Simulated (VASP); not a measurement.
# CsH (P6_3/mmc) in VASP: further runs

CsH is run at these levels: PBE, PBEsol; tasks: single point, relaxation of cell and atoms.

All numbers are computed with VASP 6.6.1; they aren't measurements. Logs are shortened: lines on timing, memory, paths and dates and some standing lists are left out, and cuts for length are marked.

## (1) The cell of the first run

Symmetry: P6_3/mmc, No. 194, hexagonal system. The conventional cell has a = 4.368 Å, b = 4.368 Å, c = 7.849 Å, α = 90.00°, β = 90.00°, γ = 120.00°. Cs (site symmetry -3m) has 6 H at 3.20 Å and 2 Cs at 3.92 Å within 4.2 Å. H (site symmetry -6m2) has 6 Cs at 3.20 Å within 4.2 Å.

## (2) Single point, PBE

INCAR reads:

```
SYSTEM = CsH
ALGO = Normal
EDIFF = 1E-6
ENCUT = 520
GGA = PE
ISIF = 2
ISMEAR = -1
LASPH = .True.
LCHARG = .False.
LREAL = .False.
LWAVE = .False.
NBANDS = 18
NELM = 80
PREC = Accurate
SIGMA = 0.02
```

KPOINTS reads:

```
k-points
0
Gamma
  12 12 4
  0 0 0
```

POSCAR reads:

```
CsH
1.0
    4.3682285155      0.0000000000      0.0000000000
   -2.1841142577      3.7829968639      0.0000000000
    0.0000000000      0.0000000000      7.8490600273
Cs H
2 2
Direct
    0.0000000000      0.0000000000      0.0000000000
    0.0000000000      0.0000000000      0.5000000000
    0.3333333333      0.6666666667      0.2500000000
    0.6666666667      0.3333333333      0.7500000000
```

Potentials or basis: VASP PAW PBE potentials, release 64 (Cs_sv, H).

Started as:

```
$ cat potpaw_PBE.64/Cs_sv/POTCAR potpaw_PBE.64/H/POTCAR > POTCAR
$ mpirun -np 1 vasp_std > vasp.out
```

OUTCAR:

```text
SYSTEM = CsH
   EDIFF = 1E-6
   ENCUT = 520
   GGA = PE
   ISIF = 2
   ISMEAR = -1
   LASPH = .True.
   LREAL = .False.
   NELM = 80
   PREC = Accurate

 ion  position               nearest neighbor table
   1  0.000  0.000  0.000-
   2  0.000  0.000  0.500-
   3  0.333  0.667  0.250-
   4  0.667  0.333  0.750-

  LATTYP: Found a hexagonal cell.
 ALAT       =     4.3682285155
 C/A-ratio  =     1.7968519732

  Lattice vectors:

 A1 = (   4.3682285155,   0.0000000000,   0.0000000000)
 A2 = (  -2.1841142577,   3.7829968639,   0.0000000000)
 A3 = (   0.0000000000,   0.0000000000,   7.8490600273)

Analysis of symmetry for initial positions (statically):
=====================================================================
 Subroutine PRICEL returns:
 Original cell was already a primitive cell.

 Routine SETGRP: Setting up the symmetry group for a
 hexagonal supercell.

 Subroutine GETGRP returns: Found 24 space group operations
 (whereof 12 operations were pure point group operations)
 out of a pool of 24 trial point group operations.

The static configuration has the point symmetry D_3d.
 The point group associated with its full space group is D_6h.

Analysis of symmetry for dynamics (positions and initial velocities):
=====================================================================
 Subroutine PRICEL returns:
 Original cell was already a primitive cell.

 Routine SETGRP: Setting up the symmetry group for a
 hexagonal supercell.

 Subroutine GETGRP returns: Found 24 space group operations
 (whereof 12 operations were pure point group operations)
 out of a pool of 24 trial point group operations.

The dynamic configuration has the point symmetry D_3d.
 The point group associated with its full space group is D_6h.

 Subroutine INISYM returns: Found 24 space group operations
 (whereof 12 operations are pure point group operations),
 and found     1 'primitive' translations

----------------------------------------------------------------------------------------

                                     Primitive cell

  volume of cell :     129.7057

  direct lattice vectors                    reciprocal lattice vectors
     4.368228516  0.000000000  0.000000000     0.228925752  0.132170345  0.000000000
    -2.184114258  3.782996864  0.000000000     0.000000000  0.264340690  0.000000000
     0.000000000  0.000000000  7.849060027     0.000000000  0.000000000  0.127403791

  length of vectors
     4.368228516  4.368228515  7.849060027     0.264340690  0.264340690  0.127403791

  position of ions in fractional coordinates (direct lattice)
     0.000000000  0.000000000  0.000000000
     0.000000000  0.000000000  0.500000000
     0.333333333  0.666666667  0.250000000
     0.666666667  0.333333333  0.750000000

  ion indices of the primitive-cell ions
   primitive index   ion index
                 1           1
                 2           2
                 3           3
                 4           4

----------------------------------------------------------------------------------------

 KPOINTS: k-points

Automatic generation of k-mesh.
 Grid dimensions read from file:
 generate k-points for:   12   12    4

 Generating k-lattice:

  Cartesian coordinates                     Fractional coordinates (reciprocal lattice)
     0.019077146  0.011014195  0.000000000     0.083333333  0.000000000  0.000000000
     0.000000000  0.022028391  0.000000000     0.000000000  0.083333333  0.000000000
     0.000000000  0.000000000  0.031850948     0.000000000  0.000000000  0.250000000

  Length of vectors
     0.022028391  0.022028391  0.031850948

  Shift w.r.t. Gamma in fractional coordinates (k-lattice)
     0.000000000  0.000000000  0.000000000

 Subroutine IBZKPT returns following result:
 ===========================================

 Found     57 irreducible k-points:

 Following reciprocal coordinates:
            Coordinates               Weight
  0.000000  0.000000  0.000000      1.000000
  0.083333  0.000000  0.000000      6.000000
  0.166667  0.000000  0.000000      6.000000
  0.250000  0.000000  0.000000      6.000000
  0.333333  0.000000  0.000000      6.000000
  0.416667  0.000000  0.000000      6.000000
[... 16 lines left out ...]
  0.250000  0.000000  0.250000     12.000000
  0.333333  0.000000  0.250000     12.000000
 [... further k-points ...]
   k-points           NKPTS =     57   k-points in BZ     NKDIM =     57   number of bands    NBANDS=     18
   number of dos      NEDOS =    301   number of ions     NIONS =      4
   total plane-waves  NPLWV =  61440
   dimension x,y,z NGX =    32 NGY =   32 NGZ =   60
   dimension x,y,z NGXF=    64 NGYF=   64 NGZF=  120
   ions per type =               2   2
   NGX,Y,Z   is equivalent  to a cutoff of  12.18, 12.18, 12.71 a.u.
   NGXF,Y,Z  is equivalent  to a cutoff of  24.36, 24.36, 25.42 a.u.
 SYSTEM =  CsH
   PREC   = accura    normal or accurate (medium, high low for compatibility)
   ISTART =      0    job   : 0-new  1-cont  2-samecut
   ICHARG =      2    charge: 1-file 2-atom 10-const
   ISPIN  =      1    spin polarized calculation?
   LNONCOLLINEAR =      F non collinear calculations
   LSORBIT =      F    spin-orbit coupling
   LASPH  =      T    aspherical Exc in radial PAW
   ENCUT  =  520.0 eV  38.22 Ry    6.18 a.u.   8.12  8.12 14.59*2*pi/ulx,y,z
   NELM   =     80;   NELMIN=  2; NELMDL= -5     # of ELM steps
   EDIFF  = 0.1E-05   stopping-criterion for ELM
   LREAL  =      F    real-space projection
   EDIFFG = 0.1E-04   stopping-criterion for IOM
   NSW    =      0    number of steps for IOM
   IBRION =     -1    ionic relax: 0-MD 1-quasi-New 2-CG
   NFREE  =      0    steps in history (QN), initial steepest desc. (CG)
   ISIF   =      2    stress and relaxation
   ISYM   =      2    0-nonsym 1-usesym 2-fastsym
   POTIM  = 0.5000    time-step for ionic-motion
   TEBEG  =    0.0;   TEEND  =   0.0 temperature during run
   PSTRESS=    0.0 pullay stress
   NELECT =      20.0000    total number of electrons
   NUPDOWN=      -1.0000    fix difference up-down
   EMIN   =  10.00;   EMAX   =-10.00  energy-range for DOS
   EFERMI =   0.00;   METHOD = LEGACY
   ISMEAR =    -1;   SIGMA  =   0.02  broadening in eV -4-tet -1-fermi 0-gaus
   EFERMI_NEDOS =   21; number of points for ismear=-14 and -15
   IALGO  =     38    algorithm
   IMIX   =      4    mixing-type and parameters
     AMIX     =   0.40;   BMIX     =  1.00
     AMIX_MAG =   1.60;   BMIX_MAG =  1.00
  volume/ion in A,a.u.               =      32.43       218.82
  Fermi-wavevector in a.u.,A,eV,Ry     =   0.877873  1.658940 10.485486  0.770662
  Thomas-Fermi vector in A             =   1.997882
   LORBIT       =      0    0 simple, 1 ext, 2 COOP (PROOUT), +10 PAW based schemes
   GGA     = PE    functional components
   LHFCALC =     F    Hartree Fock is set to
   AEXX    =    0.0000 exact exchange contribution
   IVDW    =     0    specifies the selected vdW correction
   LEPSILON=     F    determine dielectric tensor
   LRPA    =     F    only Hartree local field effects (RPA)
 non-spin polarized calculation
  energy-cutoff  :      520.00
  volume of cell :      129.71
 maximum number of plane-waves:      3510
   NGX = 17   NGY = 17   NGZ = 29

 number of electron      19.9999997 magnetization

 Free energy of the ion-electron system (eV)
  ---------------------------------------------------
  ext. energy  EPLUGINS =         0.00000000
  ---------------------------------------------------
  free energy    TOTEN  =        -8.97411792 eV

  energy without entropy =       -8.97411792  energy(sigma->0) =       -8.97411792

 E-fermi :   0.5415     XC(G=0):  -7.2040

 val. band max:        0.1004481625   @ k =   0.5000   0.0000   0.0000
 cond. band min:       2.3755867475   @ k =   0.5000   0.0000   0.0000
 fundamental gap:      2.2751385850
 Fermi energy:         0.5414731335

 k-point     1 :       0.0000    0.0000    0.0000
  band No.  band energies     occupation
      1     -21.4715      2.00000
      2     -21.3549      2.00000
      3      -8.9330      2.00000
      4      -7.9359      2.00000
      5      -7.9359      2.00000
      6      -7.8096      2.00000
[... 10 lines left out ...]
     17       6.1494      0.00000
     18       6.1518      0.00000

 k-point     2 :       0.0833    0.0000    0.0000
  band No.  band energies     occupation
      1     -21.4666      2.00000
      2     -21.3503      2.00000
      3      -8.9190      2.00000
      4      -7.9995      2.00000
      5      -7.9483      2.00000
      6      -7.8614      2.00000
[... 10 lines left out ...]
     17       6.0499      0.00000
     18       6.1861      0.00000

 k-point     3 :       0.1667    0.0000    0.0000
  band No.  band energies     occupation
      1     -21.4530      2.00000
      2     -21.3377      2.00000
      3      -8.8802      2.00000
      4      -8.1655      2.00000
      5      -7.9988      2.00000
      6      -7.9817      2.00000
[... 10 lines left out ...]
     17       5.8326      0.00000
     18       6.4347      0.00000

 k-point     4 :       0.2500    0.0000    0.0000
  band No.  band energies     occupation
      1     -21.4344      2.00000
      2     -21.3204      2.00000
      3      -8.8261      2.00000
      4      -8.3766      2.00000
      5      -8.1775      2.00000
      6      -8.0267      2.00000
[... 10 lines left out ...]
     17       6.1751      0.00000
     18       6.8511      0.00000

 k-point     5 :       0.3333    0.0000    0.0000
  band No.  band energies     occupation
      1     -21.4156      2.00000
      2     -21.3030      2.00000
      3      -8.7712      2.00000
      4      -8.5724      2.00000
      5      -8.3473      2.00000
      6      -8.0707      2.00000
[... 10 lines left out ...]
     17       6.8884      0.00000
     18       6.9410      0.00000

 k-point     6 :       0.4167    0.0000    0.0000
  band No.  band energies     occupation
      1     -21.4017      2.00000
      2     -21.2902      2.00000
      3      -8.7396      2.00000
      4      -8.6983      2.00000
      5      -8.4666      2.00000
      6      -8.1024      2.00000
[... 10 lines left out ...]
     17       6.7404      0.00000
     18       7.7544      0.00000

 k-point     7 :       0.5000    0.0000    0.0000
  band No.  band energies     occupation
      1     -21.3966      2.00000
      2     -21.2855      2.00000
      3      -8.7656      2.00000
      4      -8.7052      2.00000
      5      -8.5093      2.00000
      6      -8.1139      2.00000
[... 10 lines left out ...]
     17       7.2524      0.00000
     18       7.9030      0.00000

 k-point     8 :       0.0833    0.0833    0.0000
  band No.  band energies     occupation
      1     -21.4573      2.00000
      2     -21.3417      2.00000
      3      -8.8926      2.00000
      4      -8.1107      2.00000
      5      -7.9746      2.00000
      6      -7.9532      2.00000
[... 10 lines left out ...]
     17       6.0823      0.00000
     18       6.2941      0.00000
[... 229 lines left out ...]
     17       7.1448      0.00000
     18       7.3656      0.00000

 k-point    20 :       0.0000    0.0000    0.2500
  band No.  band energies     occupation
      1     -21.4548      2.00000
      2     -21.3723      2.00000
      3      -8.7768      2.00000
      4      -7.9178      2.00000
      5      -7.9178      2.00000
      6      -7.9074      2.00000
[... 10 lines left out ...]
     17       6.0398      0.00000
     18       6.4070      0.00000

 k-point    21 :       0.0833    0.0000    0.2500
  band No.  band energies     occupation
      1     -21.4499      2.00000
      2     -21.3677      2.00000
      3      -8.7637      2.00000
      4      -7.9838      2.00000
      5      -7.9301      2.00000
      6      -7.8954      2.00000
[... 10 lines left out ...]
     17       6.1916      0.00000
     18       6.3438      0.00000

 k-point    22 :       0.1667    0.0000    0.2500
  band No.  band energies     occupation
      1     -21.4365      2.00000
      2     -21.3550      2.00000
      3      -8.7276      2.00000
      4      -8.1452      2.00000
      5      -8.0229      2.00000
      6      -7.9631      2.00000
[... 10 lines left out ...]
     17       5.9948      0.00000
     18       6.4639      0.00000

 k-point    23 :       0.2500    0.0000    0.2500
  band No.  band energies     occupation
      1     -21.4181      2.00000
      2     -21.3375      2.00000
      3      -8.6773      2.00000
      4      -8.3506      2.00000
      5      -8.2060      2.00000
      6      -8.0074      2.00000
[... 10 lines left out ...]
     17       6.2279      0.00000
     18       6.4395      0.00000

 k-point    24 :       0.3333    0.0000    0.2500
  band No.  band energies     occupation
      1     -21.3994      2.00000
      2     -21.3199      2.00000
      3      -8.6273      2.00000
      4      -8.5408      2.00000
      5      -8.3795      2.00000
      6      -8.0509      2.00000
[... 10 lines left out ...]
     17       6.3237      0.00000
     18       6.8512      0.00000

 [... further k-points ...]

------------------------ aborting loop because EDIFF is reached ----------------------------------------

  FORCE on cell =-STRESS in cart. coord.  units (eV):
  Direction    XX          YY          ZZ          XY          YZ          ZX
  --------------------------------------------------------------------------------------
  -------------------------------------------------------------------------------------
  Total        0.2502471      0.2502471      0.2117817      0.0000000      0.0000000      0.0000000
  in kB        3.0911544      3.0911544      2.6160134      0.0000000      0.0000000      0.0000000
  external PRESSURE =       2.9327740 kB  Pullay stress =       0.0000000 kB

 VOLUME and BASIS-vectors are now :
 -----------------------------------------------------------------------------
  energy-cutoff  :      520.00
  volume of cell :      129.71
      direct lattice vectors                 reciprocal lattice vectors
     4.368228516  0.000000000  0.000000000     0.228925752  0.132170345  0.000000000
    -2.184114258  3.782996864  0.000000000     0.000000000  0.264340690  0.000000000
     0.000000000  0.000000000  7.849060027     0.000000000  0.000000000  0.127403791

 POSITION                                       TOTAL-FORCE (eV/Angst)
 -----------------------------------------------------------------------------------
      0.00000      0.00000      0.00000        -0.000000     -0.000000     -0.000000
      0.00000      0.00000      3.92453        -0.000000     -0.000000     -0.000000
     -0.00000      2.52200      1.96227         0.000000     -0.000000     -0.000000
      2.18411      1.26100      5.88680         0.000000      0.000000      0.000000
 -----------------------------------------------------------------------------------
    total drift:                                0.000000     -0.000000      0.000000

  FREE ENERGIE OF THE ION-ELECTRON SYSTEM (eV)
  ---------------------------------------------------
  free  energy   TOTEN  =        -8.9741179182 eV

  energy  without entropy=       -8.9741179182  energy(sigma->0) =       -8.97411792
```

Wall time 59 s (1 thread of AMD EPYC 9R45 (Zen 5), shared host); peak memory 0.26 GiB.

What came out:

```yaml
Free_energy: -8.9741 eV
Pressure: 0.3 GPa
Band_gap_on_the_k_mesh: 2.28 eV
```

Caveat: spin-orbit coupling is left out, which moves the levels of the heavy elements.

[end of part 1 of 2]
